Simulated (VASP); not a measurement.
A run of VASP 6.6.1 is set up as follows.

The input INCAR:

```
SYSTEM = CaS
ALGO = Normal
EDIFF = 1E-8
ENCUT = 400
GGA = PS
GGA_COMPAT = .FALSE.
ISIF = 2
ISMEAR = -1
LASPH = .TRUE.
LCHARG = .FALSE.
LEFG = .TRUE.
LREAL = .FALSE.
LWAVE = .FALSE.
NBANDS = 15
NELM = 120
PREC = Accurate
SIGMA = 0.03
```

KPOINTS

```
k-points
0
G
  8 8 8
  0 0 0
```

Contents of POSCAR:

```
CaS
1.0
    0.0000000000      2.8523742917      2.8523742917
    2.8523742917      0.0000000000      2.8523742917
    2.8523742917      2.8523742917      0.0000000000
Ca S
1 1
Direct
    0.0000000000      0.0000000000      0.0000000000
    0.4912353719      0.5087646281      0.5087646281
```

Potentials or basis: VASP PAW PBE potentials, release 64 (Ca_sv, S).

The run is started by

```bash
$ cat potpaw_PBE.64/Ca_sv/POTCAR potpaw_PBE.64/S/POTCAR > POTCAR
$ mpirun -np 1 vasp_std > vasp.out
```

(1) Estimate the band gap on the k mesh.

(2) Predict the pressure.

(3) Predict the largest force.

## Answers

(1) 2.25 eV (least direct gap 3.06 eV).

(2) -1.9 GPa.

(3) 0.150 eV/Å.

Caveat: the cell differs from its parent crystal (atom 2 (S) moved by [0.05, 0.0, 0.0] A); without QUAD_EFG the Cq values of the log hold for a quadrupole moment of 1 mb, not for the nuclei; the PAW data sets were made with another functional, which shifts forces and pressure a little.

Time and hardware: the VASP run behind this (2 atoms in its input) took 25 s of wall time on one MPI rank of AMD EPYC 7R13 (Zen 3). The host was shared with other jobs.
